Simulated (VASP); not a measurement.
A run of VASP 6.6.1 is set up as follows.

File INCAR:

```
  PREC = Accurate
  ENCUT = 500
  EDIFF = 1E-6
  ISMEAR = 0
  SIGMA = 0.1
  LREAL = F
  LASPH = T
  NELM = 120
  ALGO = Normal
  ISIF = 2
  LWAVE = F
  LCHARG = F
  GGA = PE
  NBANDS = 26
  GGA_COMPAT = F
```

File KPOINTS:

```
regular mesh
0
Gamma
  1 1 1
```

Contents of POSCAR:

```
K3Pd
1.0
    5.4450130000      0.0000000000      0.0000000000
    0.0000000000      5.4450130000      0.0000000000
    0.0000000000      0.0000000000      5.4450130000
K Pd
3 1
Direct
    0.5000000000      0.5000000000      0.0000000000
    0.5000000000      0.0000000000      0.5000000000
    0.0000000000      0.5000000000      0.5000000000
    0.0000000000      0.0000000000      0.0000000000
```

Potentials or basis: VASP PAW PBE potentials, release 64 (K_sv, Pd).

Run with:

```sh
$ cat potpaw_PBE.64/K_sv/POTCAR potpaw_PBE.64/Pd/POTCAR > POTCAR
$ mpirun -np 1 vasp_gam > vasp.out
```

**Question.** Estimate the pressure.

**Answer.** -3.7 GPa.

**Question.** Predict the band gap on the k mesh.

**Answer.** Zero (an odd number of electrons rules out a gap without spin polarisation).

Caveat: the k points lie up to 1.15 Å⁻¹ apart, too coarse for converged energies and pressures of a metal.

Run time: the PBE single point behind this (4 atoms in its input) needed 6.6 s of wall time on one MPI rank of Intel Xeon (Emerald Rapids). The host was shared with other jobs.
